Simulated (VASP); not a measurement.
Input of a VASP 6.6.1 run:

Contents of INCAR:

```
SYSTEM = ZrBiS3
PREC = Accurate ; ENCUT = 500
EDIFF = 1E-6 ; ISMEAR = 0
SIGMA = 0.1 ; LREAL = .FALSE.
LASPH = .TRUE. ; NELM = 200
ALGO = Normal ; ISIF = 2
LWAVE = .FALSE. ; LCHARG = .FALSE.
LMAXMIX = 4 ; LDAU = .TRUE.
LDAUTYPE = 2 ; LDAUL = 2 -1 -1
LDAUU = 2 0 0 ; LDAUJ = 0 0 0
LDAUPRINT = 1 ; GGA = PE
NBANDS = 30 ; GGA_COMPAT = .FALSE.
```

KPOINTS

```
Automatic mesh
0
G
  8 8 8
  0 0 0
```

The input POSCAR:

```
ZrBiS3
1.0
    5.1144117804      0.0000000000      0.0000000000
    0.0000000000      5.1144117804      0.0000000000
    0.0000000000      0.0000000000      5.1144117804
Zr Bi S
1 1 3
Direct
    0.0000000000      0.0000000000      0.0000000000
    0.5000000000      0.5000000000      0.5000000000
    0.0000000000      0.5000000000      0.5000000000
    0.5000000000      0.0000000000      0.5000000000
    0.5000000000      0.5000000000      0.0000000000
```

Potentials or basis: VASP PAW PBE potentials, release 64 (Zr_sv, Bi_d, S).

Command:

```bash
$ cat potpaw_PBE.64/Zr_sv/POTCAR potpaw_PBE.64/Bi_d/POTCAR potpaw_PBE.64/S/POTCAR > POTCAR
$ mpirun -np 1 vasp_std > vasp.out
```

Estimate the pressure.

-0.1 GPa.

Predict the band gap on the k mesh.

zero (an odd number of electrons rules out a gap without spin polarisation).

Eigenvalues of the final occupation matrices:
| site | spin | trace | eigenvalues |
| --- | --- | --- | --- |
| site 1 d | 1 | 0.66 | 0.13 0.13 0.13 0.13 0.13 |
| site 1 d | 2 | 0.66 | 0.13 0.13 0.13 0.13 0.13 |

Caveat: spin-orbit coupling is left out, which moves the levels of the heavy elements; an odd number of electrons without spin polarisation forces a metal; a magnetic or distorted state may lie lower; U without spin polarisation on a metal has little footing.

Timing: the PBE+U single point behind this (5 atoms in its input) took 2.4 min of wall time on one MPI rank of virtual AMD Turin. The host was shared with other jobs, which can slow a run.
